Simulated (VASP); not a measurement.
# Pd (Fm-3m) in VASP: single point with PBEsol+D4

Aim: the single point of Pd with PBEsol+D4.

Program: VASP 6.6.1. These are calculated values, not measurements. Logs are shortened: lines on timing, memory, paths and dates and some standing lists are left out, and cuts for length are marked.

### Step 1. The cell of the first run

The structure is cubic, space group Fm-3m (No. 225). Conventional cell: a = 3.880 Å, b = 3.880 Å, c = 3.880 Å, α = 90.00°, β = 90.00°, γ = 90.00°. Pd (site symmetry m-3m) has 12 Pd at 2.74 Å within 3.6 Å.

### Step 2. Single point, PBEsol+D4

INCAR

```
PREC = Accurate
ENCUT = 500
EDIFF = 1E-6
ISMEAR = 0
SIGMA = 0.1
LREAL = F
LASPH = T
NELM = 120
ALGO = Normal
ISIF = 2
LWAVE = F
LCHARG = F
GGA = PS
IVDW = 13
NBANDS = 11
GGA_COMPAT = F
```

KPOINTS

```
regular mesh
0
Gamma
  8 8 8
```

POSCAR

```
Pd
1.0
    0.0000000000      1.9400000000      1.9400000000
    1.9400000000      0.0000000000      1.9400000000
    1.9400000000      1.9400000000      0.0000000000
Pd
1
Direct
    0.0000000000      0.0000000000      0.0000000000
```

Potentials or basis: VASP PAW PBE potentials, release 64 (Pd).

Started as:

```
$ cat potpaw_PBE.64/Pd/POTCAR > POTCAR
$ mpirun -np 1 vasp_std > vasp.out
```

OUTCAR:

```text
PREC = Accurate
   ENCUT = 500
   EDIFF = 1E-6
   ISMEAR = 0
   LREAL = F
   LASPH = T
   NELM = 120
   ISIF = 2
   GGA = PS
   IVDW = 13

 ion  position               nearest neighbor table
   1  0.000  0.000  0.000-

  LATTYP: Found a face centered cubic cell.
 ALAT       =     3.8800000000

  Lattice vectors:

 A1 = (   0.0000000000,   1.9400000000,   1.9400000000)
 A2 = (   1.9400000000,   0.0000000000,   1.9400000000)
 A3 = (   1.9400000000,   1.9400000000,   0.0000000000)

Analysis of symmetry for initial positions (statically):
=====================================================================
 Subroutine PRICEL returns:
 Original cell was already a primitive cell.

 Routine SETGRP: Setting up the symmetry group for a
 face centered cubic supercell.

 Subroutine GETGRP returns: Found 48 space group operations
 (whereof 48 operations were pure point group operations)
 out of a pool of 48 trial point group operations.

The static configuration has the point symmetry O_h .

Analysis of symmetry for dynamics (positions and initial velocities):
=====================================================================
 Subroutine PRICEL returns:
 Original cell was already a primitive cell.

 Routine SETGRP: Setting up the symmetry group for a
 face centered cubic supercell.

 Subroutine GETGRP returns: Found 48 space group operations
 (whereof 48 operations were pure point group operations)
 out of a pool of 48 trial point group operations.

The dynamic configuration has the point symmetry O_h .

 Subroutine INISYM returns: Found 48 space group operations
 (whereof 48 operations are pure point group operations),
 and found     1 'primitive' translations

----------------------------------------------------------------------------------------

                                     Primitive cell

  volume of cell :      14.6028

  direct lattice vectors                    reciprocal lattice vectors
     0.000000000  1.940000000  1.940000000    -0.257731959  0.257731959  0.257731959
     1.940000000  0.000000000  1.940000000     0.257731959 -0.257731959  0.257731959
     1.940000000  1.940000000  0.000000000     0.257731959  0.257731959 -0.257731959

  length of vectors
     2.743574311  2.743574311  2.743574311     0.446404847  0.446404847  0.446404847

  position of ions in fractional coordinates (direct lattice)
     0.000000000  0.000000000  0.000000000

  ion indices of the primitive-cell ions
   primitive index   ion index
                 1           1

----------------------------------------------------------------------------------------

 KPOINTS: regular mesh

Automatic generation of k-mesh.
 Grid dimensions read from file:
 generate k-points for:    8    8    8

 Generating k-lattice:

  Cartesian coordinates                     Fractional coordinates (reciprocal lattice)
    -0.032216495  0.032216495  0.032216495     0.125000000  0.000000000  0.000000000
     0.032216495 -0.032216495  0.032216495     0.000000000  0.125000000  0.000000000
     0.032216495  0.032216495 -0.032216495     0.000000000  0.000000000  0.125000000

  Length of vectors
     0.055800606  0.055800606  0.055800606

  Shift w.r.t. Gamma in fractional coordinates (k-lattice)
     0.000000000  0.000000000  0.000000000

 Subroutine IBZKPT returns following result:
 ===========================================

 Found     29 irreducible k-points:

 Following reciprocal coordinates:
            Coordinates               Weight
  0.000000  0.000000  0.000000      1.000000
  0.125000  0.000000  0.000000      8.000000
  0.250000  0.000000  0.000000      8.000000
  0.375000  0.000000  0.000000      8.000000
  0.500000  0.000000  0.000000      4.000000
  0.125000  0.125000  0.000000      6.000000
[... 16 lines left out ...]
  0.500000  0.250000  0.125000     48.000000
 -0.375000  0.250000  0.125000     24.000000
 [... further k-points ...]
   k-points           NKPTS =     29   k-points in BZ     NKDIM =     29   number of bands    NBANDS=     11
   number of dos      NEDOS =    301   number of ions     NIONS =      1
   total plane-waves  NPLWV =   8000
   dimension x,y,z NGX =    20 NGY =   20 NGZ =   20
   dimension x,y,z NGXF=    40 NGYF=   40 NGZF=   40
   ions per type =               1
   NGX,Y,Z   is equivalent  to a cutoff of  12.12, 12.12, 12.12 a.u.
   NGXF,Y,Z  is equivalent  to a cutoff of  24.24, 24.24, 24.24 a.u.
 SYSTEM =  unknown system
   PREC   = accura    normal or accurate (medium, high low for compatibility)
   ISTART =      0    job   : 0-new  1-cont  2-samecut
   ICHARG =      2    charge: 1-file 2-atom 10-const
   ISPIN  =      1    spin polarized calculation?
   LNONCOLLINEAR =      F non collinear calculations
   LSORBIT =      F    spin-orbit coupling
   LASPH  =      T    aspherical Exc in radial PAW
   ENCUT  =  500.0 eV  36.75 Ry    6.06 a.u.   5.00  5.00  5.00*2*pi/ulx,y,z
   NELM   =    120;   NELMIN=  2; NELMDL= -5     # of ELM steps
   EDIFF  = 0.1E-05   stopping-criterion for ELM
   LREAL  =      F    real-space projection
   EDIFFG = 0.1E-04   stopping-criterion for IOM
   NSW    =      0    number of steps for IOM
   IBRION =     -1    ionic relax: 0-MD 1-quasi-New 2-CG
   NFREE  =      0    steps in history (QN), initial steepest desc. (CG)
   ISIF   =      2    stress and relaxation
   ISYM   =      2    0-nonsym 1-usesym 2-fastsym
   POTIM  = 0.5000    time-step for ionic-motion
   TEBEG  =    0.0;   TEEND  =   0.0 temperature during run
   PSTRESS=    0.0 pullay stress
   NELECT =      10.0000    total number of electrons
   NUPDOWN=      -1.0000    fix difference up-down
   EMIN   =  10.00;   EMAX   =-10.00  energy-range for DOS
   EFERMI =   0.00;   METHOD = LEGACY
   ISMEAR =     0;   SIGMA  =   0.10  broadening in eV -4-tet -1-fermi 0-gaus
   EFERMI_NEDOS =   21; number of points for ismear=-14 and -15
   IALGO  =     38    algorithm
   IMIX   =      4    mixing-type and parameters
     AMIX     =   0.40;   BMIX     =  1.00
     AMIX_MAG =   1.60;   BMIX_MAG =  1.00
  volume/ion in A,a.u.               =      14.60        98.54
  Fermi-wavevector in a.u.,A,eV,Ry     =   1.442989  2.726854 28.330296  2.082218
  Thomas-Fermi vector in A             =   2.561447
   LORBIT       =      0    0 simple, 1 ext, 2 COOP (PROOUT), +10 PAW based schemes
   GGA     = PS    functional components
   LHFCALC =     F    Hartree Fock is set to
   AEXX    =    0.0000 exact exchange contribution
   IVDW    =    13    specifies the selected vdW correction
   LEPSILON=     F    determine dielectric tensor
   LRPA    =     F    only Hartree local field effects (RPA)
 non-spin polarized calculation
 Gauss-broadening in eV      SIGMA  =   0.10
  energy-cutoff  :      500.00
  volume of cell :       14.60
 maximum number of plane-waves:       388
   NGX =  9   NGY =  9   NGZ =  9

 number of electron      10.0000001 magnetization

 Free energy of the ion-electron system (eV)
  ---------------------------------------------------
  ext. energy  EPLUGINS =         0.00000000
  ---------------------------------------------------
  free energy    TOTEN  =        -5.94080718 eV

  energy without entropy =       -5.92841069  energy(sigma->0) =       -5.93460894

 E-fermi :   9.9005     XC(G=0): -13.4367

 val. band max:        9.8557632724   @ k =  -0.3750   0.3750   0.1250
 cond. band min:       9.9063455545   @ k =   0.5000   0.2500   0.0000
 fundamental gap:      0.0505822821
 Fermi energy:         9.9004918360

 k-point     1 :       0.0000    0.0000    0.0000
  band No.  band energies     occupation
      1       2.4725      2.00000
      2       6.9268      2.00000
      3       6.9268      2.00000
      4       6.9268      2.00000
      5       8.5828      2.00000
      6       8.5828      2.00000
      7      26.9235      0.00000
      8      31.7448      0.00000
      9      31.7448      0.00000
     10      31.7448      0.00000
     11      35.9539      0.00000

 k-point     2 :       0.1250    0.0000    0.0000
  band No.  band energies     occupation
      1       3.0257      2.00000
      2       6.7508      2.00000
      3       7.1028      2.00000
      4       7.1028      2.00000
      5       8.5133      2.00000
      6       8.5133      2.00000
      7      27.3865      0.00000
      8      29.0422      0.00000
      9      32.3834      0.00000
     10      32.3834      0.00000
     11      36.1061      0.00000

 k-point     3 :       0.2500    0.0000    0.0000
  band No.  band energies     occupation
      1       4.1900      2.00000
      2       6.8627      2.00000
      3       7.2259      2.00000
      4       7.2259      2.00000
      5       8.7334      2.00000
      6       8.7334      2.00000
      7      24.3434      0.00000
      8      27.9945      0.00000
      9      33.4932      0.00000
     10      33.4932      0.00000
     11      35.5956      0.00000

 k-point     4 :       0.3750    0.0000    0.0000
  band No.  band energies     occupation
      1       4.4740      2.00000
      2       7.0041      2.00000
      3       7.0041      2.00000
      4       8.8162      2.00000
      5       9.4382      2.00000
      6       9.4382      2.00000
      7      19.8180      0.00000
      8      26.8411      0.00000
      9      31.9563      0.00000
     10      31.9563      0.00000
     11      36.5929      0.00000

 k-point     5 :       0.5000    0.0000    0.0000
  band No.  band energies     occupation
      1       4.3925      2.00000
      2       6.8777      2.00000
      3       6.8777      2.00000
      4       9.8145      1.77612
      5       9.8145      1.77612
      6      10.6886      0.00000
      7      17.1608      0.00000
      8      26.2753      0.00000
      9      30.9056      0.00000
     10      30.9056      0.00000
     11      36.1309      0.00000
[... 211 lines left out ...]
 k-point    21 :       0.5000    0.5000    0.0000
  band No.  band energies     occupation
      1       4.2979      2.00000
      2       4.6036      2.00000
      3       9.7873      1.89044
      4      10.1371      0.00082
      5      10.1371      0.00082
      6      13.0448      0.00000
      7      20.6256      0.00000
      8      22.9597      0.00000
      9      22.9597      0.00000
     10      31.4263      0.00000
     11      31.5876      0.00000

 k-point    22 :       0.3750    0.2500    0.1250
  band No.  band energies     occupation
      1       5.2056      2.00000
      2       5.8805      2.00000
      3       6.9665      2.00000
      4       8.2380      2.00000
      5       8.4242      2.00000
      6      10.0950      0.00594
      7      24.8758      0.00000
      8      25.7192      0.00000
      9      29.1592      0.00000
     10      31.8016      0.00000
     11      35.4867      0.00000

 k-point    23 :       0.5000    0.2500    0.1250
  band No.  band energies     occupation
      1       5.4060      2.00000
      2       6.3051      2.00000
      3       6.7145      2.00000
      4       8.0475      2.00000
      5       9.2956      2.00000
      6      12.2739      0.00000
      7      20.5177      0.00000
      8      24.9597      0.00000
      9      27.1450      0.00000
     10      31.9319      0.00000
     11      35.6640      0.00000

 k-point    24 :      -0.3750    0.2500    0.1250
  band No.  band energies     occupation
      1       5.3481      2.00000
      2       6.1090      2.00000
      3       7.3094      2.00000
      4       7.8127      2.00000
      5       9.6743      1.99862
      6      14.6300      0.00000
      7      17.1965      0.00000
      8      25.4743      0.00000
      9      25.7968      0.00000
     10      30.9833      0.00000
     11      36.0394      0.00000

 [... further k-points ...]

------------------------ aborting loop because EDIFF is reached ----------------------------------------

  DFT-D4 for vdW energy calculation

  Edisp (eV):   -0.28905

  FORCE on cell =-STRESS in cart. coord.  units (eV):
  Direction    XX          YY          ZZ          XY          YZ          ZX
  --------------------------------------------------------------------------------------
  -------------------------------------------------------------------------------------
  Total      -0.27324    -0.27324    -0.27324     0.00000     0.00000     0.00000
  in kB     -29.97874   -29.97874   -29.97874     0.00000     0.00000     0.00000
  external pressure =      -29.98 kB  Pullay stress =        0.00 kB

 VOLUME and BASIS-vectors are now :
 -----------------------------------------------------------------------------
  energy-cutoff  :      500.00
  volume of cell :       14.60
      direct lattice vectors                 reciprocal lattice vectors
     0.000000000  1.940000000  1.940000000    -0.257731959  0.257731959  0.257731959
     1.940000000  0.000000000  1.940000000     0.257731959 -0.257731959  0.257731959
     1.940000000  1.940000000  0.000000000     0.257731959  0.257731959 -0.257731959

 POSITION                                       TOTAL-FORCE (eV/Angst)
 -----------------------------------------------------------------------------------
      0.00000      0.00000      0.00000         0.000000      0.000000      0.000000
 -----------------------------------------------------------------------------------
    total drift:                                0.000000     -0.000000     -0.000000

  FREE ENERGIE OF THE ION-ELECTRON SYSTEM (eV)
  ---------------------------------------------------
  free  energy   TOTEN  =        -6.2298592578 eV

  energy  without entropy=       -6.2174627707  energy(sigma->0) =       -6.22366101
```

Run time: 4.7 s. Hardware: 1 thread of Intel Xeon (Emerald Rapids), shared host; peak memory 0.12 GiB.

Results:

| Property | Result |
| --- | --- |
| Free energy | -6.2299 eV |
| Pressure | -3.0 GPa |
| Band gap on the k mesh | zero (bands 5 and 6 overlap by 1.63 eV) |
| Dispersion energy per atom | -0.289 eV |

Caveat: the PAW data sets were made with another functional, which shifts forces and pressure a little.

The gap in the log of VASP goes by the Fermi energy; the results here count the filled bands.